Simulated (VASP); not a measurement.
# Al6Cl in VASP: single point with PBE

Aim: the single point of Al6Cl with PBE.

Program: VASP 6.6.1. These are calculated values, not measurements. Logs are shortened: lines on timing, memory, paths and dates and some standing lists are left out, and cuts for length are marked.

### Step 1. The cell of the first run

The cell holds layers a few Å apart, 14 atoms: a = 5.728 Å, b = 5.728 Å, c = 18.677 Å, α = 90.00°, β = 90.00°, γ = 60.00°.

### Step 2. Single point, PBE

Contents of INCAR:

```
PREC     = Accurate       # precision mode
ENCUT    = 400            # plane-wave cutoff, eV
EDIFF    = 1E-6           # SCF threshold, eV
ISMEAR   = -1             # smearing method
SIGMA    = 0.15           # smearing width, eV
LREAL    = F              # projectors in reciprocal space
LASPH    = T              # aspherical terms in the spheres
NELM     = 120            # most SCF steps
ALGO     = Normal         # electronic algorithm
ISIF     = 2              # what is computed and relaxed
LWAVE    = F              # write WAVECAR
LCHARG   = F              # write CHGCAR
GGA      = PE             # functional
NBANDS   = 38             # bands
GGA_COMPAT= F            
NELMDL   = -8
```

Contents of KPOINTS:

```
Automatic mesh
0
Gamma
  2 2 1
```

Contents of POSCAR:

```
Al6Cl
1.0
    5.7275650000      0.0000000000      0.0000000000
    2.8637820000      4.9602170000      0.0000000000
    0.0000000000      0.0000000000     18.6765370000
Al Cl
12 2
Direct
    0.1666684945      0.1666660955      0.0535431167
    0.6666715499      0.1666660955      0.0535431167
    0.1666709227      0.6666643818      0.0535431167
    0.6666739781      0.6666643818      0.0535431167
    0.0152174545      0.2027532263      0.2541156318
    0.4450483948      0.3788543929      0.2530501238
   -0.2385117542      1.4340098427      0.4261925002
    0.5401929132      0.8072227485      0.2681278655
    0.1417418788      0.0085076923      0.7111757388
    0.1318844063      0.1617872766      0.5791973105
   -0.3441374532      0.7790989789      0.5307889787
    0.2394898128      0.5532217643      0.5171087124
    1.1219146227     -0.3996599342      0.6668152667
    1.1180434463      0.1937415238      0.8160345786
```

Potentials or basis: VASP PAW PBE potentials, release 64 (Al, Cl).

On the command line:

```bash
$ cat potpaw_PBE.64/Al/POTCAR potpaw_PBE.64/Cl/POTCAR > POTCAR
$ mpirun -np 1 vasp_std > vasp.out
```

OUTCAR:

```text
PREC = Accurate
   ENCUT = 400
   EDIFF = 1E-6
   ISMEAR = -1
   LREAL = F
   LASPH = T
   NELM = 120
   ISIF = 2
   GGA = PE
   NELMDL = -8

 ion  position               nearest neighbor table
   1  0.167  0.167  0.054-   4 2.86   2 2.86   3 2.86   3 2.86   2 2.86   4 2.86
   2  0.667  0.167  0.054-   1 2.86   3 2.86   4 2.86   4 2.86   3 2.86   1 2.86
   3  0.167  0.667  0.054-   4 2.86   2 2.86   1 2.86   1 2.86   2 2.86   4 2.86
   4  0.667  0.667  0.054-   1 2.86   3 2.86   2 2.86   2 2.86   3 2.86   1 2.86
   5  0.015  0.203  0.254-   8 2.73   6 2.90   6 3.09   8 3.17
   6  0.445  0.379  0.253-   8 2.78   5 2.90   8 3.05   5 3.09
   7  0.761  0.434  0.426-  11 2.63  12 3.20
   8  0.540  0.807  0.268-   5 2.73   6 2.78   6 3.05   5 3.17
   9  0.142  0.009  0.711-  14 2.20  13 2.54  10 2.61
  10  0.132  0.162  0.579-   9 2.61  11 2.84  12 2.85  13 2.97  11 3.33
  11  0.656  0.779  0.531-   7 2.63  10 2.84  12 2.93  12 3.24  10 3.33
  12  0.239  0.553  0.517-  10 2.85  13 2.86  11 2.93   7 3.20  11 3.24
  13  0.122  0.600  0.667-   9 2.54  12 2.86  10 2.97
  14  0.118  0.194  0.816-   9 2.20

  LATTYP: Found a hexagonal cell.
 ALAT       =     5.7275649303
 C/A-ratio  =     3.2608162853

  Lattice vectors:

 A1 = (  -2.8637820000,  -4.9602170000,   0.0000000000)
 A2 = (   5.7275650000,   0.0000000000,   0.0000000000)
 A3 = (   0.0000000000,   0.0000000000,  18.6765370000)

Analysis of symmetry for initial positions (statically):
=====================================================================
 Subroutine PRICEL returns:
 Original cell was already a primitive cell.

 Routine SETGRP: Setting up the symmetry group for a
 hexagonal supercell.

 Subroutine GETGRP returns: Found  1 space group operations
 (whereof  1 operations were pure point group operations)
 out of a pool of 24 trial point group operations.

The static configuration has the point symmetry C_1 .

Analysis of symmetry for dynamics (positions and initial velocities):
=====================================================================
 Subroutine PRICEL returns:
 Original cell was already a primitive cell.

 Routine SETGRP: Setting up the symmetry group for a
 hexagonal supercell.

 Subroutine GETGRP returns: Found  1 space group operations
 (whereof  1 operations were pure point group operations)
[... 117 lines left out ...]
   NUPDOWN=      -1.0000    fix difference up-down
   EMIN   =  10.00;   EMAX   =-10.00  energy-range for DOS
   EFERMI =   0.00;   METHOD = LEGACY
   ISMEAR =    -1;   SIGMA  =   0.15  broadening in eV -4-tet -1-fermi 0-gaus
   EFERMI_NEDOS =   21; number of points for ismear=-14 and -15
   IALGO  =     38    algorithm
   IMIX   =      4    mixing-type and parameters
     AMIX     =   0.40;   BMIX     =  1.00
     AMIX_MAG =   1.60;   BMIX_MAG =  1.00
  volume/ion in A,a.u.               =      37.90       255.76
  Fermi-wavevector in a.u.,A,eV,Ry     =   0.744976  1.407801  7.551094  0.554990
  Thomas-Fermi vector in A             =   1.840455
   LORBIT       =      0    0 simple, 1 ext, 2 COOP (PROOUT), +10 PAW based schemes
   GGA     = PE    functional components
   LHFCALC =     F    Hartree Fock is set to
   AEXX    =    0.0000 exact exchange contribution
   IVDW    =     0    specifies the selected vdW correction
   LEPSILON=     F    determine dielectric tensor
   LRPA    =     F    only Hartree local field effects (RPA)
 non-spin polarized calculation
  energy-cutoff  :      400.00
  volume of cell :      530.60
 maximum number of plane-waves:      9673
 NGX is ok and might be reduce to    40
   NGX = 19   NGY = 19   NGZ = 61

 number of electron      50.0000001 magnetization

 Free energy of the ion-electron system (eV)
  ---------------------------------------------------
  ext. energy  EPLUGINS =         0.00000000
  ---------------------------------------------------
  free energy    TOTEN  =       -43.37291535 eV

  energy without entropy =      -43.03020436  energy(sigma->0) =      -43.20155986

 E-fermi :   1.1485     XC(G=0):  -6.7907

 val. band max:        0.7988511596   @ k =   0.0000   0.0000   0.0000
 cond. band min:       1.2232389994   @ k =   0.5000   0.5000   0.0000
 fundamental gap:      0.4243878398
 Fermi energy:         1.1484841996

 k-point     1 :       0.0000    0.0000    0.0000
  band No.  band energies     occupation
      1     -14.7245      2.00000
      2     -14.5416      2.00000
      3      -7.1474      2.00000
      4      -5.8853      2.00000
      5      -5.2766      2.00000
      6      -4.8868      2.00000
[... 149 lines left out ...]
     36       3.6362      0.00000
     37       3.8086      0.00000
 [bands above 37 left out]

------------------------ aborting loop because EDIFF is reached ----------------------------------------

  FORCE on cell =-STRESS in cart. coord.  units (eV):
  Direction    XX          YY          ZZ          XY          YZ          ZX
  --------------------------------------------------------------------------------------
  -------------------------------------------------------------------------------------
  Total      -15.3282343    -15.1827204    -12.2133586      1.6503052     -1.3114925     -0.9097820
  in kB      -46.2845087    -45.8451208    -36.8789573      4.9831940     -3.9601291     -2.7471406
  external PRESSURE =     -43.0028623 kB  Pullay stress =       0.0000000 kB

 VOLUME and BASIS-vectors are now :
 -----------------------------------------------------------------------------
  energy-cutoff  :      400.00
  volume of cell :      530.60
      direct lattice vectors                 reciprocal lattice vectors
     5.727565000  0.000000000  0.000000000     0.174594265 -0.100802024  0.000000000
     2.863782000  4.960217000  0.000000000     0.000000000  0.201604083  0.000000000
     0.000000000  0.000000000 18.676537000     0.000000000  0.000000000  0.053543117

 POSITION                                       TOTAL-FORCE (eV/Angst)
 -----------------------------------------------------------------------------------
      1.43190      0.82670      1.00000        -0.019661     -0.025311      0.347941
      4.29570      0.82670      1.00000         0.014670      0.059606      0.325157
      2.86380      3.30680      1.00000         0.066901     -0.017027      0.247608
      5.72760      3.30680      1.00000        -0.060353     -0.018915      0.297019
      0.66780      1.00570      4.74600        -0.103034      0.410266     -0.014231
      3.63400      1.87920      4.72610        -0.043258     -0.312541     -0.066698
      5.60438      2.15278      7.95980        -0.034554     -0.227083      0.060648
      5.40570      4.00400      5.00770         0.173627     -0.106872     -0.206206
      0.83620      0.04220     13.28230        -0.035356     -0.021156     -0.000717
      1.21870      0.80250     10.81740        -0.018519      0.130039     -1.140631
      5.98766      3.86450      9.91330        -0.130065      0.019696      0.158771
      2.95600      2.74410      9.65780         0.102201      0.165370     -0.012269
      2.41752      2.97782     12.45380         0.409224      0.551523      0.499776
      1.23094      0.96100     15.24070        -0.321822     -0.607595     -0.496169
 -----------------------------------------------------------------------------------
    total drift:                               -0.000092     -0.000614     -0.000842

  FREE ENERGIE OF THE ION-ELECTRON SYSTEM (eV)
  ---------------------------------------------------
  free  energy   TOTEN  =       -43.3729153501 eV

  energy  without entropy=      -43.0302043622  energy(sigma->0) =      -43.20155986
```

OSZICAR:

```text
N       E                     dE             d eps       ncg     rms          rms(c)
DAV:   1     0.134301452786E+03    0.13430E+03   -0.13723E+04   304   0.797E+02
DAV:   2    -0.211126402319E+02   -0.15541E+03   -0.14463E+03   384   0.124E+02
DAV:   3    -0.438515788978E+02   -0.22739E+02   -0.22358E+02   400   0.447E+01
DAV:   4    -0.446521004325E+02   -0.80052E+00   -0.79749E+00   392   0.101E+01
DAV:   5    -0.446760174627E+02   -0.23917E-01   -0.23912E-01   398   0.196E+00
DAV:   6    -0.446774134814E+02   -0.13960E-02   -0.13959E-02   448   0.401E-01
DAV:   7    -0.446774433373E+02   -0.29856E-04   -0.29856E-04   444   0.556E-02
DAV:   8    -0.446774436158E+02   -0.27851E-06   -0.27858E-06   392   0.562E-03    0.736E+00
DAV:   9    -0.436113405757E+02    0.10661E+01   -0.15585E+00   368   0.370E+00    0.477E+00
DAV:  10    -0.433896886983E+02    0.22165E+00   -0.82704E-01   376   0.276E+00    0.157E+00
DAV:  11    -0.433751629245E+02    0.14526E-01   -0.21429E-01   384   0.155E+00    0.722E-01
DAV:  12    -0.433718892174E+02    0.32737E-02   -0.78007E-02   378   0.838E-01    0.246E-01
DAV:  13    -0.433719190104E+02   -0.29793E-04   -0.84388E-03   394   0.345E-01    0.208E-01
DAV:  14    -0.433724002772E+02   -0.48127E-03   -0.20532E-03   352   0.164E-01    0.120E-01
DAV:  15    -0.433728832773E+02   -0.48300E-03   -0.97693E-04   352   0.124E-01    0.330E-02
DAV:  16    -0.433729077308E+02   -0.24453E-04   -0.13696E-04   376   0.446E-02    0.220E-02
DAV:  17    -0.433729168600E+02   -0.91292E-05   -0.68042E-05   352   0.336E-02    0.871E-03
DAV:  18    -0.433729157554E+02    0.11046E-05   -0.17513E-05   424   0.181E-02    0.797E-03
DAV:  19    -0.433729153501E+02    0.40527E-06   -0.67842E-06   416   0.111E-02
   1 F= -.43372915E+02 E0= -.43201560E+02  d E =-.342711E+00
```

stdout:

```text
POSCAR found type information on POSCAR AlCl
 POSCAR found :  2 types and      14 ions
 scaLAPACK will be used
 LDA part: xc-table for (Slater+PW92), standard interpolation
 POSCAR, INCAR and KPOINTS ok, starting setup
 FFT: planning ... GRIDC
 FFT: planning ... GRID_SOFT
 FFT: planning ... GRID
 WAVECAR not read
 entering main loop
```

Run time: 1.7 min. Hardware: 1 thread of Intel Xeon 8481C, shared host; peak memory 0.45 GiB.

What came out:

* Free energy: -43.3729 eV
* Largest force: 1.148 eV/Å
* Band gap on the k mesh: zero (bands 25 and 26 overlap by 0.85 eV)

Forces on the atoms (eV/Å):
```
Al  -0.020 -0.025  0.348
Al   0.015  0.060  0.325
Al   0.067 -0.017  0.248
Al  -0.060 -0.019  0.297
Al  -0.103  0.410 -0.014
Al  -0.043 -0.313 -0.067
Al  -0.035 -0.227  0.061
Al   0.174 -0.107 -0.206
Al  -0.035 -0.021 -0.001
Al  -0.019  0.130 -1.141
Al  -0.130  0.020  0.159
Al   0.102  0.165 -0.012
Cl   0.409  0.552  0.500
Cl  -0.322 -0.608 -0.496
```

Levels at points of the mesh, in eV from the Fermi level:
| k point | band 22 | band 23 | band 24 | band 25 | band 26 | band 27 |
| --- | --- | --- | --- | --- | --- | --- |
| (0.00, 0.00, 0.00) | -1.57 | -1.23 | -1.14 | -0.94 | -0.66 | -0.35 |
| (0.50, 0.00, 0.00) | -0.81 | -0.77 | -0.41 | 0.19 | 0.55 | 1.14 |
| (0.50, 0.50, 0.00) | -0.96 | -0.58 | -0.39 | 0.07 | 0.81 | 0.98 |
| (0.00, 0.50, 0.00) | -0.89 | -0.84 | -0.41 | 0.19 | 0.48 | 1.18 |

Caveat: the k points lie up to 0.63 Å⁻¹ apart, too coarse for converged energies and pressures of a metal.

The gap in the log of VASP goes by the Fermi energy; the results here count the filled bands.